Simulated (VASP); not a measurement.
Input of a VASP 6.6.1 run:

Contents of INCAR:

```
SYSTEM = Cs
PREC = Accurate ; ENCUT = 500
EDIFF = 1E-6 ; ISMEAR = -1
SIGMA = 0.1 ; LREAL = .FALSE.
LASPH = .TRUE. ; NELM = 120
ALGO = Normal ; ISIF = 2
LWAVE = .FALSE. ; LCHARG = .FALSE.
GGA = PE ; NBANDS = 10
GGA_COMPAT = .FALSE.
```

KPOINTS

```
regular mesh
0
G
  6 6 6
  0 0 0
```

POSCAR

```
Cs
1.0
   -2.7129077219      2.7129077219      4.0418640976
    2.7129077219     -2.7129077219      4.0418640976
    2.7129077219      2.7129077219     -4.0418640976
Cs
1
Direct
    0.0000000000      0.0000000000      0.0000000000
```

Potentials or basis: VASP PAW PBE potentials, release 64 (Cs_sv).

The run is started by

```console
$ cat potpaw_PBE.64/Cs_sv/POTCAR > POTCAR
$ mpirun -np 1 vasp_std > vasp.out
```

(1) Estimate the pressure.

(2) Estimate the band gap on the k mesh.

## Answers

(1) 0.0 GPa.

(2) zero (an odd number of electrons rules out a gap without spin polarisation).

Caveat: spin-orbit coupling is left out, which moves the levels of the heavy elements.

Cost: the PBE single point behind this took 30 s of wall time on one MPI rank of AMD EPYC 7R13 (Zen 3). The host was shared with other jobs, which can slow a run.
